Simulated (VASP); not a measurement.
# InSbH2: single point with PBE+D3(BJ)

InSbH2, a slab with vacuum:

```
In Sb H
1.0
     4.64532    0.00000    0.00000
    -2.32266    4.02297    0.00000
     0.00000    0.00000   18.77456
In Sb H
1 1 2
Direct
  0.33333 0.66667 0.25431
  0.66667 0.33333 0.21305
  0.09321 0.54661 0.44606
  0.90679 0.45339 0.44606
```

```yaml
Program: VASP 6.6.1
Task: single point
Functional: PBE
Dispersion: D3(BJ)
Potentials_or_basis: VASP PAW PBE potentials, release 64 (In_d, Sb, H)
Cutoff: 400 eV
k_mesh: 6 × 6 × 1
Occupations: gaussian, width 0.05 eV
Spin: no spin polarisation
Dipole_correction: yes
Further_INCAR_settings: ALGO = Normal; EDIFF = 1e-06; NBANDS = 18; NELMDL = -8
```

```
Largest force              : 0.050 eV/Å
Band gap on the k mesh     : 0.74 eV
Dispersion energy per atom : -0.080 eV
```

Forces in eV/Å, atoms in the order of the input:
```
In   0.001  0.001  0.017
Sb  -0.008 -0.005 -0.014
H    0.041  0.024  0.015
H   -0.034 -0.019 -0.018
```

Levels at points of the mesh, in eV from the valence-band top:
| k point | band 6 | band 7 | band 8 | band 9 | band 10 | band 11 | band 12 | band 13 | band 14 | band 15 |
| --- | --- | --- | --- | --- | --- | --- | --- | --- | --- | --- |
| (0.00, 0.00, 0.00) | -9.31 | -6.12 | -2.29 | 0.00 | 0.00 | 0.74 | 3.04 | 4.09 | 4.11 | 4.16 |
| (0.50, 0.00, 0.00) | -8.20 | -6.01 | -4.98 | -1.16 | -0.54 | 1.27 | 2.32 | 3.80 | 5.77 | 6.26 |
| (0.00, 0.50, 0.00) | -8.20 | -6.02 | -4.98 | -1.16 | -0.52 | 1.26 | 2.31 | 4.41 | 5.52 | 6.20 |

It took 93 s on 1 thread of Intel(R) Xeon(R) Processor (Emerald Rapids), on a shared host, peak memory 0.35 GiB.

Caveat: spin-orbit coupling is left out, which moves the levels of the heavy elements.
